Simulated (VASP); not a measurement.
Write the native input for VASP 6.6.1 that does the following.

- Task: single point
- Functional: PBE
- Dispersion: D3(BJ)
- Potentials or basis: VASP PAW PBE potentials, release 64 (Nb_sv, S, Se, C)
- Cutoff: 520 eV
- k mesh: 9 × 9 × 1
- Occupations: gaussian, width 0.1 eV
- Spin: collinear spin
- Starting moments: [0.0, 0.0, 0.0, 2.0] μB
- Dipole correction: yes
- Further INCAR settings: ALGO = Normal; EDIFF = 1e-06; NBANDS = 26

The structure of NbCSeS lies in POSCAR:

```
NbCSeS
1.0
    3.3773692121      0.0000000000      0.0000000000
   -1.6886846060      2.9248875357      0.0000000000
    0.0000000000      0.0000000000     20.2427109261
Nb S Se C
1 1 1 1
Direct
    0.0000000000      0.0000000000      0.2833078999
    0.3333333333      0.6666666667      0.3577935264
    0.3333333333      0.6666666667      0.1976019919
    0.8888888889      0.1111111111      0.3711316608
```

The input as run:

INCAR

```
ALGO     = Normal         # electronic algorithm
DIPOL    = 0.5 0.5 0.302
EDIFF    = 1E-6           # SCF threshold, eV
ENCUT    = 520            # plane-wave cutoff, eV
GGA      = PE             # functional
IDIPOL   = 3            
ISIF     = 2              # what is computed and relaxed
ISMEAR   = 0              # smearing method
ISPIN    = 2              # spin polarisation
IVDW     = 12             # dispersion correction
LASPH    = T              # aspherical terms in the spheres
LCHARG   = F              # write CHGCAR
LDIPOL   = T            
LMAXMIX  = 4              # l up to which the mixer works
LORBIT   = 11             # projections on sites
LREAL    = F              # projectors in reciprocal space
LWAVE    = F              # write WAVECAR
MAGMOM   = 0 0 0 2        # initial moments
NBANDS   = 26             # bands
NELM     = 150            # most SCF steps
PREC     = Accurate       # precision mode
SIGMA    = 0.1            # smearing width, eV
```

KPOINTS

```
k-points
0
Gamma
  9 9 1
```

Potentials or basis: VASP PAW PBE potentials, release 64 (Nb_sv, S, Se, C).

The run is started by

```bash
$ cat potpaw_PBE.64/Nb_sv/POTCAR potpaw_PBE.64/S/POTCAR potpaw_PBE.64/Se/POTCAR potpaw_PBE.64/C/POTCAR > POTCAR
$ mpirun -np 1 vasp_std > vasp.out
```

Results of the run:

```json
{
 "Largest force": "5.190 eV/Å",
 "Net moment": "0.00 μB per cell",
 "Valence electrons inside the program's atomic spheres": "Nb 10.87; S 3.68; Se 3.88; C 2.49",
 "Dispersion energy per atom": "-0.311 eV"
}
```

It took 5.5 min on 1 thread of Intel(R) Xeon(R) 6975P-C (Granite Rapids) (shared host), peak memory 0.6 GiB.
